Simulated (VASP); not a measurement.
# LiH2N (I-4) in VASP: single point with PBE

Aim: the single point of LiH2N with PBE.

Program: VASP 6.6.1. These are calculated values, not measurements. Logs are shortened: lines on timing, memory, paths and dates and some standing lists are left out, and cuts for length are marked.

**1. The cell of the first run**

Symmetry: I-4, No. 82, tetragonal system. The conventional cell has a = 5.043 Å, b = 5.043 Å, c = 10.226 Å, α = 90.00°, β = 90.00°, γ = 90.00°. Li (site symmetry 2) has 4 N at 2.05 to 2.23 Å and 6 H at 2.21 to 2.53 Å and 3 Li at 2.50 to 2.52 Å within 2.7 Å. Li (site symmetry -4) has 4 N at 2.07 Å and 4 H at 2.37 Å and 4 Li at 2.52 Å within 2.7 Å. Within 2.9 Å of Li (site symmetry -4) lie 4 N at 2.20 Å and 8 H at 2.31 to 2.57 Å and 2 Li at 2.50 Å. Within 1.4 Å of H (site symmetry 1) lie 1 N at 1.03 Å. H (site symmetry 1) has 1 N at 1.03 Å within 1.4 Å. Within 1.4 Å of N (site symmetry 1) lie 2 H at 1.03 Å.

**2. Single point, PBE**

INCAR reads:

```
ALGO = Fast ; EDIFF = 1E-7
ENCUT = 520 ; GGA = PE
ISIF = 2 ; ISMEAR = -1
LASPH = True ; LCHARG = False
LREAL = Auto ; LWAVE = False
NBANDS = 34 ; NELM = 100
PREC = Accurate ; SIGMA = 0.02
```

KPOINTS reads:

```
k-points
0
Gamma
  8 8 8
```

POSCAR reads:

```
LiH2N
1.0
   -2.5215500000      2.5215500000      5.1131000000
    2.5215500000     -2.5215500000      5.1131000000
    2.5215500000      2.5215500000     -5.1131000000
Li H N
4 8 4
Direct
    0.4945281400     -0.0054718600      0.5000000000
    1.0054718600      0.5054718600      0.5000000000
    0.0000000000      0.0000000000      0.0000000000
    0.2500000000      0.7500000000      0.5000000000
    0.5368056952      0.4670400293      0.2511720258
    0.5329599707      0.7841319965      0.0697656659
    0.2158680035      0.2856336694      0.7488279742
    0.7143663306      0.4631943048      0.9302343341
    0.6858753869      0.5768315103      0.6504325145
    0.4231684897      0.0736010042      0.1090438766
    0.9263989958      0.0354428723      0.3495674855
    0.9645571277      0.3141246131      0.8909561234
    0.6369087948      0.6561855928      0.5239030292
    0.3438144072      0.8677174365      0.9807232020
    0.1322825635      0.1130057655      0.4760969708
    0.8869942345      0.3630912052      0.0192767980
```

Potentials or basis: VASP PAW PBE potentials, release 64 (Li_sv, H, N).

Run with:

```
cat potpaw_PBE.64/Li_sv/POTCAR potpaw_PBE.64/H/POTCAR potpaw_PBE.64/N/POTCAR > POTCAR
mpirun -np 1 vasp_std > vasp.out
```

OUTCAR:

```text
EDIFF = 1E-7
   ENCUT = 520
   GGA = PE
   ISIF = 2
   ISMEAR = -1
   LASPH = True
   LREAL = Auto
   NELM = 100
   PREC = Accurate

 ion  position               nearest neighbor table
   1  0.495  0.995  0.500-  13 2.05  15 2.05   4 2.50   3 2.52   3 2.52
   2  0.005  0.505  0.500-  14 2.05  16 2.05   4 2.50   3 2.52   3 2.52
   3  0.000  0.000  0.000-  14 2.07  16 2.07  13 2.07  15 2.07   2 2.52   1 2.52   2 2.52   1 2.52

   4  0.250  0.750  0.500-   1 2.50   2 2.50
   5  0.537  0.467  0.251-  13 1.03
   6  0.533  0.784  0.070-  14 1.03
   7  0.216  0.286  0.749-  15 1.03
   8  0.714  0.463  0.930-  16 1.03
   9  0.686  0.577  0.650-  13 1.03
  10  0.423  0.074  0.109-  14 1.03
  11  0.926  0.035  0.350-  15 1.03
  12  0.965  0.314  0.891-  16 1.03
  13  0.637  0.656  0.524-   5 1.03   9 1.03   1 2.05   3 2.07
  14  0.344  0.868  0.981-   6 1.03  10 1.03   2 2.05   3 2.07
  15  0.132  0.113  0.476-   7 1.03  11 1.03   1 2.05   3 2.07
  16  0.887  0.363  0.019-   8 1.03  12 1.03   2 2.05   3 2.07

  LATTYP: Found a body centered tetragonal cell.
 ALAT       =     5.0431000000
 C/A-ratio  =     2.0277607027

  Lattice vectors:

 A1 = (  -2.5215500000,   2.5215500000,   5.1131000000)
 A2 = (   2.5215500000,  -2.5215500000,   5.1131000000)
 A3 = (   2.5215500000,   2.5215500000,  -5.1131000000)

Analysis of symmetry for initial positions (statically):
=====================================================================
 Subroutine PRICEL returns:
 Original cell was already a primitive cell.

 Routine SETGRP: Setting up the symmetry group for a
 body centered tetragonal supercell.

 Subroutine GETGRP returns: Found  4 space group operations
 (whereof  4 operations were pure point group operations)
 out of a pool of 16 trial point group operations.

The static configuration has the point symmetry S_4 .

Analysis of symmetry for dynamics (positions and initial velocities):
=====================================================================
 Subroutine PRICEL returns:
 Original cell was already a primitive cell.

 Routine SETGRP: Setting up the symmetry group for a
 body centered tetragonal supercell.

 Subroutine GETGRP returns: Found  4 space group operations
 (whereof  4 operations were pure point group operations)
 out of a pool of 16 trial point group operations.

The dynamic configuration has the point symmetry S_4 .

 Subroutine INISYM returns: Found  4 space group operations
[... 131 lines left out ...]
   ISIF   =      2    stress and relaxation
   ISYM   =      2    0-nonsym 1-usesym 2-fastsym
   POTIM  = 0.5000    time-step for ionic-motion
   TEBEG  =    0.0;   TEEND  =   0.0 temperature during run
   PSTRESS=    0.0 pullay stress
   NELECT =      40.0000    total number of electrons
   NUPDOWN=      -1.0000    fix difference up-down
   EMIN   =  10.00;   EMAX   =-10.00  energy-range for DOS
   EFERMI =   0.00;   METHOD = LEGACY
   ISMEAR =    -1;   SIGMA  =   0.02  broadening in eV -4-tet -1-fermi 0-gaus
   EFERMI_NEDOS =   21; number of points for ismear=-14 and -15
   IALGO  =     68    algorithm
   IMIX   =      4    mixing-type and parameters
     AMIX     =   0.40;   BMIX     =  1.00
     AMIX_MAG =   1.60;   BMIX_MAG =  1.00
  volume/ion in A,a.u.               =       8.13        54.85
  Fermi-wavevector in a.u.,A,eV,Ry     =   1.105100  2.088337 16.616068  1.221247
  Thomas-Fermi vector in A             =   2.241583
   LORBIT       =      0    0 simple, 1 ext, 2 COOP (PROOUT), +10 PAW based schemes
   GGA     = PE    functional components
   LHFCALC =     F    Hartree Fock is set to
   AEXX    =    0.0000 exact exchange contribution
   IVDW    =     0    specifies the selected vdW correction
   LEPSILON=     F    determine dielectric tensor
   LRPA    =     F    only Hartree local field effects (RPA)
 non-spin polarized calculation
 RMM-DIIS sequential band-by-band and
  energy-cutoff  :      520.00
  volume of cell :      130.04
 maximum number of plane-waves:      3531
 NGX is ok and might be reduce to    48
   NGX = 23   NGY = 23   NGZ = 23

 number of electron      40.0000011 magnetization

 Free energy of the ion-electron system (eV)
  ---------------------------------------------------
  ext. energy  EPLUGINS =         0.00000000
  ---------------------------------------------------
  free energy    TOTEN  =       -76.27439184 eV

  energy without entropy =      -76.27439184  energy(sigma->0) =      -76.27439184

 E-fermi :   0.1561     XC(G=0):  -8.3191

 val. band max:       -0.3305390346   @ k =   0.5000   0.5000  -0.0000
 cond. band min:       2.9188036479   @ k =   0.0000   0.0000   0.0000
 fundamental gap:      3.2493426824
 Fermi energy:         0.1560555532

 k-point     1 :       0.0000    0.0000    0.0000
  band No.  band energies     occupation
      1     -43.5903      2.00000
      2     -43.5019      2.00000
      3     -43.4971      2.00000
      4     -43.2990      2.00000
      5     -15.2790      2.00000
      6     -14.6851      2.00000
[... 829 lines left out ...]
     31      10.1582      0.00000
     32      10.8961      0.00000

 [... further k-points ...]

 [bands above 32 left out]

------------------------ aborting loop because EDIFF is reached ----------------------------------------

  FORCE on cell =-STRESS in cart. coord.  units (eV):
  Direction    XX          YY          ZZ          XY          YZ          ZX
  --------------------------------------------------------------------------------------
  -------------------------------------------------------------------------------------
  Total       -0.1052764     -0.1052764      0.2988148     -0.0000006     -0.0000000      0.0000000
  in kB       -1.2970659     -1.2970659      3.6815721     -0.0000068     -0.0000000      0.0000000
  external PRESSURE =       0.3624801 kB  Pullay stress =       0.0000000 kB

 VOLUME and BASIS-vectors are now :
 -----------------------------------------------------------------------------
  energy-cutoff  :      520.00
  volume of cell :      130.04
      direct lattice vectors                 reciprocal lattice vectors
    -2.521550000  2.521550000  5.113100000     0.000000000  0.198290734  0.097788035
     2.521550000 -2.521550000  5.113100000     0.198290734  0.000000000  0.097788035
     2.521550000  2.521550000 -5.113100000     0.198290734  0.198290734  0.000000000

 POSITION                                       TOTAL-FORCE (eV/Angst)
 -----------------------------------------------------------------------------------
      2.52155     -0.00000      5.05714         0.000000      0.000000      0.008371
      2.52155      0.00000      0.05596         0.000000      0.000000     -0.008371
      0.00000      0.00000      0.00000         0.000000      0.000000     -0.000000
      2.52155     -0.00000      2.55655         0.000000      0.000000     -0.000000
      0.45743      0.80926      3.84850        -0.004830     -0.008400      0.011931
      0.80926     -0.45743      6.37770        -0.008400      0.004830     -0.011931
[... 8 lines left out ...]
      1.15189      1.24911     -1.18015         0.008616     -0.001004      0.006562
     -1.27244      1.36966      6.29325        -0.001004     -0.008616     -0.006562
 -----------------------------------------------------------------------------------
    total drift:                               -0.000000     -0.000001     -0.000002

  FREE ENERGIE OF THE ION-ELECTRON SYSTEM (eV)
  ---------------------------------------------------
  free  energy   TOTEN  =       -76.2743918426 eV

  energy  without entropy=      -76.2743918426  energy(sigma->0) =      -76.27439184
```

OSZICAR:

```text
N       E                     dE             d eps       ncg     rms          rms(c)
DAV:   1     0.228899527979E+03    0.22890E+03   -0.17330E+04  5304   0.117E+03
DAV:   2    -0.566730055929E+02   -0.28557E+03   -0.27040E+03  6534   0.290E+02
DAV:   3    -0.858748703355E+02   -0.29202E+02   -0.29023E+02  7956   0.826E+01
[... 21 lines left out ...]
RMM:  25    -0.762743909264E+02   -0.68355E-06   -0.54174E-06  8095   0.796E-03    0.424E-04
RMM:  26    -0.762743913886E+02   -0.46212E-06   -0.32430E-06  7814   0.652E-03    0.241E-04
RMM:  27    -0.762743916212E+02   -0.23265E-06   -0.19208E-06  7393   0.544E-03    0.235E-04
RMM:  28    -0.762743917659E+02   -0.14472E-06   -0.11806E-06  7340   0.475E-03    0.218E-04
RMM:  29    -0.762743918426E+02   -0.76675E-07   -0.76145E-07  7153   0.420E-03
   1 F= -.76274392E+02 E0= -.76274392E+02  d E =-.129682E-11
```

stdout:

```text
POSCAR found type information on POSCAR LiH N
[... 15 lines left out ...]
 num prob  num prob  num prob  num prob  num prob  num prob  num prob  num prob  num prob  num prob  num prob  num prob  num prob  num prob  num prob  num prob  num prob  num prob  num prob  num prob  num prob  num prob  num prob  num prob  num prob  num prob  num prob  num prob  num prob  num prob  num prob  num prob  num prob  num prob  num prob  num prob  num prob  num prob  num prob  num prob  num prob  num prob  num prob  num prob  num prob  num prob  num prob  num prob  num prob  num prob  num prob  num prob  num prob  num prob  num prob  num prob  num prob  num prob  num prob  num prob  num prob  num prob  num prob  num prob  num prob  num prob  num prob  num prob  num prob  num prob  num prob  num prob  num prob  num prob  num prob  num prob  num prob  num prob  num prob  num prob RMM:  29    -0.762743918426E+02   -0.76675E-07   -0.76145E-07  7153   0.420E-03
```

It took 25 min on 1 thread of Intel Xeon Platinum 8488C (Sapphire Rapids), shared host; peak memory 0.44 GiB.

Results:

| Property | Result |
| --- | --- |
| Free energy | -76.2744 eV |
| Largest force | 0.024 eV/Å |
| Band gap on the k mesh | 3.25 eV (least direct gap 3.42 eV) |

Forces on the atoms (eV/Å):
```
Li   0.000  0.000  0.008
Li   0.000  0.000 -0.008
Li   0.000  0.000  0.000
Li   0.000  0.000  0.000
H   -0.005 -0.008  0.012
H   -0.008  0.005 -0.012
H    0.005  0.008  0.012
H    0.008 -0.005 -0.012
H    0.013  0.017 -0.011
H    0.017 -0.013  0.011
H   -0.013 -0.017 -0.011
H   -0.017  0.013  0.011
N   -0.009  0.001  0.007
N    0.001  0.009 -0.007
N    0.009 -0.001  0.007
N   -0.001 -0.009 -0.007
```

Levels at points of the mesh, in eV from the valence-band top:
```
           k point  band 16  band 17  band 18  band 19  band 20  band 21  band 22  band 23  band 24  band 25
(0.00, 0.00, 0.00)    -2.16    -1.07    -0.23    -0.18    -0.18     3.25     5.01     6.76     6.76     8.09
(0.50, 0.00, 0.00)    -1.99    -0.90    -0.51    -0.44    -0.18     4.88     5.67     6.85     7.23     7.87
(0.50, 0.50, 0.00)    -1.98    -1.06    -0.41    -0.08     0.00     5.34     6.13     6.16     7.74     8.11
(0.50, 0.50, 0.50)    -2.24    -0.94    -0.67    -0.15    -0.15     4.38     5.23     5.23     5.59     7.63
```

Caveat: the cutoff is under 1.25 times the usual one of these potentials, so pressure, stress and relaxed cells hold a basis-set (Pulay) error. A k mesh can miss the band edges.
